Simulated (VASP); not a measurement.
# FrBr (F-43m) in VASP: further runs, part 2 of 2

VASP 6.6.1. The steps go on from the part before.

**5. Single point, PBE (82.24 Å³/atom)**

This run uses another cell than the first one, of 82.24 Å³/atom.

The input, INCAR:

```
SYSTEM = FrBr
PREC = Accurate
ENCUT = 500
EDIFF = 1E-6
ISMEAR = 0
SIGMA = 0.05
LREAL = .FALSE.
LASPH = .TRUE.
NELM = 120
ALGO = Normal
ISIF = 2
LWAVE = .FALSE.
LCHARG = .FALSE.
GGA = PE
NBANDS = 15
GGA_COMPAT = .FALSE.
```

The input, KPOINTS:

```
Automatic mesh
0
G
  4 4 4
  0 0 0
```

The input, POSCAR:

```
FrBr
1.0
    0.0000000000      4.3487230097      4.3487230097
    4.3487230097      0.0000000000      4.3487230097
    4.3487230097      4.3487230097      0.0000000000
Fr Br
1 1
Direct
    0.0000000000      0.0000000000      0.0000000000
    0.2500000000      0.2500000000      0.2500000000
```

Potentials or basis: VASP PAW PBE potentials, release 64 (Fr_sv, Br).

Command:

```bash
cat potpaw_PBE.64/Fr_sv/POTCAR potpaw_PBE.64/Br/POTCAR > POTCAR
mpirun -np 1 vasp_std > vasp.out
```

OUTCAR:

```text
SYSTEM = FrBr
   PREC = Accurate
   ENCUT = 500
   EDIFF = 1E-6
   ISMEAR = 0
   LREAL = .FALSE.
   LASPH = .TRUE.
   NELM = 120
   ISIF = 2
   GGA = PE

 ion  position               nearest neighbor table
   1  0.000  0.000  0.000-
   2  0.250  0.250  0.250-

  LATTYP: Found a face centered cubic cell.
 ALAT       =     8.6974460194

  Lattice vectors:

 A1 = (   0.0000000000,   4.3487230097,   4.3487230097)
 A2 = (   4.3487230097,   0.0000000000,   4.3487230097)
 A3 = (   4.3487230097,   4.3487230097,   0.0000000000)

Analysis of symmetry for initial positions (statically):
=====================================================================
 Subroutine PRICEL returns:
 Original cell was already a primitive cell.

 Routine SETGRP: Setting up the symmetry group for a
 face centered cubic supercell.

 Subroutine GETGRP returns: Found 24 space group operations
 (whereof 24 operations were pure point group operations)
 out of a pool of 48 trial point group operations.

The static configuration has the point symmetry T_d .

Analysis of symmetry for dynamics (positions and initial velocities):
=====================================================================
 Subroutine PRICEL returns:
 Original cell was already a primitive cell.

 Routine SETGRP: Setting up the symmetry group for a
 face centered cubic supercell.

 Subroutine GETGRP returns: Found 24 space group operations
 (whereof 24 operations were pure point group operations)
 out of a pool of 48 trial point group operations.

The dynamic configuration has the point symmetry T_d .

 Subroutine INISYM returns: Found 24 space group operations
 (whereof 24 operations are pure point group operations),
 and found     1 'primitive' translations

----------------------------------------------------------------------------------------

                                     Primitive cell

[... 101 lines left out ...]
   IVDW    =     0    specifies the selected vdW correction
   LEPSILON=     F    determine dielectric tensor
   LRPA    =     F    only Hartree local field effects (RPA)
 non-spin polarized calculation
 Gauss-broadening in eV      SIGMA  =   0.05
  energy-cutoff  :      500.00
  volume of cell :      164.48
 maximum number of plane-waves:      4279
 NGX is ok and might be reduce to    48
   NGX = 23   NGY = 23   NGZ = 23

 number of electron      15.9999999 magnetization

 Free energy of the ion-electron system (eV)
  ---------------------------------------------------
  ext. energy  EPLUGINS =         0.00000000
  ---------------------------------------------------
  free energy    TOTEN  =        -5.63685760 eV

  energy without entropy =       -5.63685760  energy(sigma->0) =       -5.63685760

 E-fermi :  -2.5910     XC(G=0):  -5.2410

 val. band max:       -2.8443372582   @ k =  -0.2500   0.5000   0.2500
 cond. band min:       0.6625434956   @ k =   0.0000   0.0000   0.0000
 fundamental gap:      3.5068807538
 Fermi energy:        -2.5909711432

 k-point     1 :       0.0000    0.0000    0.0000
  band No.  band energies     occupation
      1     -24.7486      2.00000
      2     -14.7124      2.00000
      3      -8.5176      2.00000
      4      -8.5176      2.00000
      5      -8.5176      2.00000
      6      -2.9844      2.00000
      7      -2.9844      2.00000
      8      -2.9844      2.00000
      9       0.6625      0.00000
     10       4.1677      0.00000
     11       4.1677      0.00000
     12       4.7270      0.00000
     13       4.7270      0.00000
     14       4.7270      0.00000
[... 113 lines left out ...]
      2     -14.7280      2.00000
      3      -8.5815      2.00000
      4      -8.5642      2.00000
      5      -8.4805      2.00000
      6      -3.0883      2.00000
      7      -2.9127      2.00000
      8      -2.8443      2.00000
      9       2.6034      0.00000
     10       2.9477      0.00000
     11       3.8918      0.00000
     12       4.4909      0.00000
     13       4.6145      0.00000
     14       4.8736      0.00000
     15       5.6306      0.00000

------------------------ aborting loop because EDIFF is reached ----------------------------------------

  FORCE on cell =-STRESS in cart. coord.  units (eV):
  Direction    XX          YY          ZZ          XY          YZ          ZX
  --------------------------------------------------------------------------------------
  -------------------------------------------------------------------------------------
  Total       -0.6147269     -0.6147269     -0.6147269      0.0000000      0.0000000      0.0000000
  in kB       -5.9879417     -5.9879417     -5.9879417      0.0000000      0.0000000      0.0000000
  external PRESSURE =      -5.9879417 kB  Pullay stress =       0.0000000 kB

 VOLUME and BASIS-vectors are now :
 -----------------------------------------------------------------------------
  energy-cutoff  :      500.00
  volume of cell :      164.48
      direct lattice vectors                 reciprocal lattice vectors
     0.000000000  4.348723010  4.348723010    -0.114976281  0.114976281  0.114976281
     4.348723010  0.000000000  4.348723010     0.114976281 -0.114976281  0.114976281
     4.348723010  4.348723010  0.000000000     0.114976281  0.114976281 -0.114976281

 POSITION                                       TOTAL-FORCE (eV/Angst)
 -----------------------------------------------------------------------------------
      0.00000      0.00000      0.00000         0.000000      0.000000     -0.000000
      2.17436      2.17436      2.17436        -0.000000     -0.000000      0.000000
 -----------------------------------------------------------------------------------
    total drift:                               -0.000000     -0.000000     -0.000000

  FREE ENERGIE OF THE ION-ELECTRON SYSTEM (eV)
  ---------------------------------------------------
  free  energy   TOTEN  =        -5.6368576037 eV

  energy  without entropy=       -5.6368576037  energy(sigma->0) =       -5.63685760
```

It took 21 s on 1 thread of Intel Xeon 6975P-C (Granite Rapids), shared host; peak memory 0.33 GiB.

Results:

```
Free energy            : -5.6369 eV
Pressure               : -0.6 GPa
Band gap on the k mesh : 3.51 eV (least direct gap 3.65 eV)
```

Caveat: spin-orbit coupling is left out, which moves the levels of the heavy elements.

**6. The runs side by side**

```tsv
cell	gap on the mesh (eV)	pressure (GPa)
a = 5.909 Å, angles 60.0°, 2 atoms	3.63	0.0
a = 5.943 Å, angles 60.0°, 2 atoms	3.61	-0.1
a = 6.046 Å, angles 60.0°, 2 atoms	3.56	-0.4
a = 6.150 Å, angles 60.0°, 2 atoms	3.51	-0.6
```

Alike in all rows: task single point; level PBE; potentials or basis VASP PAW PBE potentials, release 64 (Fr_sv, Br); no spin polarisation; k mesh 4 × 4 × 4; cutoff (eV) 500; smearing gaussian 0.05 eV.

Caveats: spin-orbit coupling is left out, which moves the levels of the heavy elements.

Absolute energies hang on the potentials; compare differences alone.
